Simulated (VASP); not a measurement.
# AlN (P6_3mc) in VASP: single point with PBE+D3(BJ)

Aim: the single point of AlN with PBE+D3(BJ).

All numbers are computed with VASP 6.6.1; they aren't measurements. Logs are shortened: lines on timing, memory, paths and dates and some standing lists are left out, and cuts for length are marked.

### Step 1. The cell of the first run

It takes space group P6_3mc (No. 186, hexagonal). The conventional cell has a = 3.109 Å, b = 3.109 Å, c = 4.978 Å, α = 90.00°, β = 90.00°, γ = 120.00°. Al (site symmetry 3m) has 4 N at 1.89 to 1.90 Å within 2.5 Å. Within 2.5 Å of N (site symmetry 3m) lie 4 Al at 1.89 to 1.90 Å.

### Step 2. Single point, PBE+D3(BJ)

INCAR reads:

```
ALGO     = Normal         # electronic algorithm
EDIFF    = 1E-6           # SCF threshold, eV
ENCUT    = 600            # plane-wave cutoff, eV
GGA      = PE             # functional
GGA_COMPAT= False        
ISIF     = 2              # what is computed and relaxed
ISMEAR   = 0              # smearing method
IVDW     = 12             # dispersion correction
LASPH    = True           # aspherical terms in the spheres
LCHARG   = True           # write CHGCAR
LELF     = True           # ELF
LREAL    = False          # projectors in reciprocal space
LVHAR    = True         
LWAVE    = False          # write WAVECAR
NBANDS   = 16             # bands
NELM     = 120            # most SCF steps
PREC     = Accurate       # precision mode
SIGMA    = 0.02           # smearing width, eV
```

KPOINTS reads:

```
k-points
0
Gamma
  9 9 6
```

POSCAR reads:

```
AlN
1.0
    3.1089215166      0.0000000000      0.0000000000
   -1.5544607583      2.6924050117      0.0000000000
    0.0000000000      0.0000000000      4.9779694712
Al N
2 2
Direct
    0.3333333333      0.6666666667     -0.0024413131
    0.6666666667      0.3333333333      0.4975586869
    0.3333333333      0.6666666667      0.3794413131
    0.6666666667      0.3333333333      0.8794413131
```

Potentials or basis: VASP PAW PBE potentials, release 64 (Al, N).

On the command line:

```console
$ cat potpaw_PBE.64/Al/POTCAR potpaw_PBE.64/N/POTCAR > POTCAR
$ mpirun -np 1 vasp_std > vasp.out
```

OUTCAR:

```text
EDIFF = 1E-6
   ENCUT = 600
   GGA = PE
   ISIF = 2
   ISMEAR = 0
   IVDW = 12
   LASPH = True
   LREAL = False
   NELM = 120
   PREC = Accurate
 IVDW          = 12

 ion  position               nearest neighbor table
   1  0.333  0.667  0.998-   4 1.89   4 1.89   4 1.89   3 1.90   2 3.07   2 3.07   2 3.07   2 3.07
                             2 3.07   2 3.07
   2  0.667  0.333  0.498-   3 1.89   3 1.89   3 1.89   4 1.90   1 3.07   1 3.07   1 3.07   1 3.07
                             1 3.07   1 3.07
   3  0.333  0.667  0.379-   2 1.89   2 1.89   2 1.89   1 1.90
   4  0.667  0.333  0.879-   1 1.89   1 1.89   1 1.89   2 1.90

  LATTYP: Found a hexagonal cell.
 ALAT       =     3.1089215166
 C/A-ratio  =     1.6011885294

  Lattice vectors:

 A1 = (   3.1089215166,   0.0000000000,   0.0000000000)
 A2 = (  -1.5544607583,   2.6924050117,   0.0000000000)
 A3 = (   0.0000000000,   0.0000000000,   4.9779694712)

Analysis of symmetry for initial positions (statically):
=====================================================================
 Subroutine PRICEL returns:
 Original cell was already a primitive cell.

 Routine SETGRP: Setting up the symmetry group for a
 hexagonal supercell.

 Subroutine GETGRP returns: Found 12 space group operations
 (whereof  6 operations were pure point group operations)
 out of a pool of 24 trial point group operations.

The static configuration has the point symmetry C_3v.
 The point group associated with its full space group is C_6v.

Analysis of symmetry for dynamics (positions and initial velocities):
=====================================================================
 Subroutine PRICEL returns:
 Original cell was already a primitive cell.

 Routine SETGRP: Setting up the symmetry group for a
 hexagonal supercell.

 Subroutine GETGRP returns: Found 12 space group operations
 (whereof  6 operations were pure point group operations)
 out of a pool of 24 trial point group operations.

The dynamic configuration has the point symmetry C_3v.
 The point group associated with its full space group is C_6v.

 Subroutine INISYM returns: Found 12 space group operations
 (whereof  6 operations are pure point group operations),
 and found     1 'primitive' translations

----------------------------------------------------------------------------------------
[... 90 lines left out ...]
   ICHARG =      2    charge: 1-file 2-atom 10-const
   ISPIN  =      1    spin polarized calculation?
   LNONCOLLINEAR =      F non collinear calculations
   LSORBIT =      F    spin-orbit coupling
   LASPH  =      T    aspherical Exc in radial PAW
   ENCUT  =  600.0 eV  44.10 Ry    6.64 a.u.   6.21  6.21  9.94*2*pi/ulx,y,z
   NELM   =    120;   NELMIN=  2; NELMDL= -5     # of ELM steps
   EDIFF  = 0.1E-05   stopping-criterion for ELM
   LREAL  =      F    real-space projection
[... 7 lines left out ...]
   TEBEG  =    0.0;   TEEND  =   0.0 temperature during run
   PSTRESS=    0.0 pullay stress
   NELECT =      16.0000    total number of electrons
   NUPDOWN=      -1.0000    fix difference up-down
   EMIN   =  10.00;   EMAX   =-10.00  energy-range for DOS
   EFERMI =   0.00;   METHOD = LEGACY
   ISMEAR =     0;   SIGMA  =   0.02  broadening in eV -4-tet -1-fermi 0-gaus
   EFERMI_NEDOS =   21; number of points for ismear=-14 and -15
   IALGO  =     38    algorithm
   IMIX   =      4    mixing-type and parameters
     AMIX     =   0.40;   BMIX     =  1.00
     AMIX_MAG =   1.60;   BMIX_MAG =  1.00
  volume/ion in A,a.u.               =      10.42        70.30
  Fermi-wavevector in a.u.,A,eV,Ry     =   1.189910  2.248603 19.264289  1.415885
  Thomas-Fermi vector in A             =   2.326006
   LORBIT       =      0    0 simple, 1 ext, 2 COOP (PROOUT), +10 PAW based schemes
   GGA     = PE    functional components
   LHFCALC =     F    Hartree Fock is set to
   AEXX    =    0.0000 exact exchange contribution
   IVDW    =    12    specifies the selected vdW correction
   LEPSILON=     F    determine dielectric tensor
   LRPA    =     F    only Hartree local field effects (RPA)
 non-spin polarized calculation
 Gauss-broadening in eV      SIGMA  =   0.02
  energy-cutoff  :      600.00
  volume of cell :       41.67
 maximum number of plane-waves:      1412
 NGX is ok and might be reduce to    28

 number of electron      16.0000000 magnetization

 Free energy of the ion-electron system (eV)
  ---------------------------------------------------
  ext. energy  EPLUGINS =         0.00000000
  ---------------------------------------------------
  free energy    TOTEN  =       -29.77236904 eV

  energy without entropy =      -29.77236904  energy(sigma->0) =      -29.77236904

 E-fermi :   6.3536     XC(G=0): -10.9210

 val. band max:        6.1803756178   @ k =   0.0000   0.0000   0.0000
 cond. band min:      10.4061209307   @ k =   0.0000   0.0000   0.0000
 fundamental gap:      4.2257453129
 Fermi energy:         6.3535560255

 k-point     1 :       0.0000    0.0000    0.0000
  band No.  band energies     occupation
      1      -9.0267      2.00000
      2      -6.8728      2.00000
      3       0.1733      2.00000
      4       5.3089      2.00000
      5       5.3089      2.00000
      6       5.9599      2.00000
[... 433 lines left out ...]
      3       1.4625      2.00000
      4       1.9970      2.00000
      5       1.9970      2.00000
      6       3.4772      2.00000
[... 8 lines left out ...]
     15      19.2553      0.00000
     16      21.2937      0.00000

 [... further k-points ...]

------------------------ aborting loop because EDIFF is reached ----------------------------------------

 Edisp (eV)   -1.07688

 E8    (eV) :    -0.4206

  FORCE on cell =-STRESS in cart. coord.  units (eV):
  Direction    XX          YY          ZZ          XY          YZ          ZX
  --------------------------------------------------------------------------------------
  -------------------------------------------------------------------------------------
  Total      -0.07997    -0.07997    -0.06688     0.00000     0.00000    -0.00000
  in kB      -3.07491    -3.07491    -2.57160     0.00000     0.00000    -0.00000
  external pressure =       -2.91 kB  Pullay stress =        0.00 kB

 VOLUME and BASIS-vectors are now :
 -----------------------------------------------------------------------------
  energy-cutoff  :      600.00
  volume of cell :       41.67
      direct lattice vectors                 reciprocal lattice vectors
     3.108921517  0.000000000  0.000000000     0.321654952  0.185707573  0.000000000
    -1.554460758  2.692405012  0.000000000     0.000000000  0.371415146  0.000000000
     0.000000000  0.000000000  4.977969471     0.000000000  0.000000000  0.200885121

 POSITION                                       TOTAL-FORCE (eV/Angst)
 -----------------------------------------------------------------------------------
     -0.00000      1.79494      4.96582         0.000000      0.000000      0.000797
      1.55446      0.89747      2.47683        -0.000000     -0.000000      0.000797
     -0.00000      1.79494      1.88885        -0.000000     -0.000000     -0.000797
      1.55446      0.89747      4.37783         0.000000      0.000000     -0.000797
 -----------------------------------------------------------------------------------
    total drift:                               -0.000000      0.000000      0.000388

  FREE ENERGIE OF THE ION-ELECTRON SYSTEM (eV)
  ---------------------------------------------------
  free  energy   TOTEN  =       -30.8492539288 eV

  energy  without entropy=      -30.8492539288  energy(sigma->0) =      -30.84925393
```

stdout:

```text
POSCAR found type information on POSCAR AlN
 POSCAR found :  2 types and       4 ions
 scaLAPACK will be used
 LDA part: xc-table for (Slater+PW92), standard interpolation
 POSCAR, INCAR and KPOINTS ok, starting setup
 FFT: planning ... GRIDC
 FFT: planning ... GRID_SOFT
 FFT: planning ... GRID
 WAVECAR not read
 entering main loop
```

It took 32 s on 1 thread of Intel Xeon 8481C, shared host; peak memory 0.2 GiB.

What came out:

```
Free energy                : -30.8493 eV
Pressure                   : -0.3 GPa
Band gap on the k mesh     : 4.23 eV
Dispersion energy per atom : -0.269 eV
```

Levels at points of the mesh, in eV from the valence-band top:
| k point | band 6 | band 7 | band 8 | band 9 | band 10 | band 11 |
| --- | --- | --- | --- | --- | --- | --- |
| (0.00, 0.00, 0.00) | -0.22 | -0.22 | 0.00 | 4.23 | 6.68 | 10.63 |
| (0.00, 0.00, 0.50) | -0.56 | -0.56 | -0.56 | 6.49 | 6.49 | 10.34 |
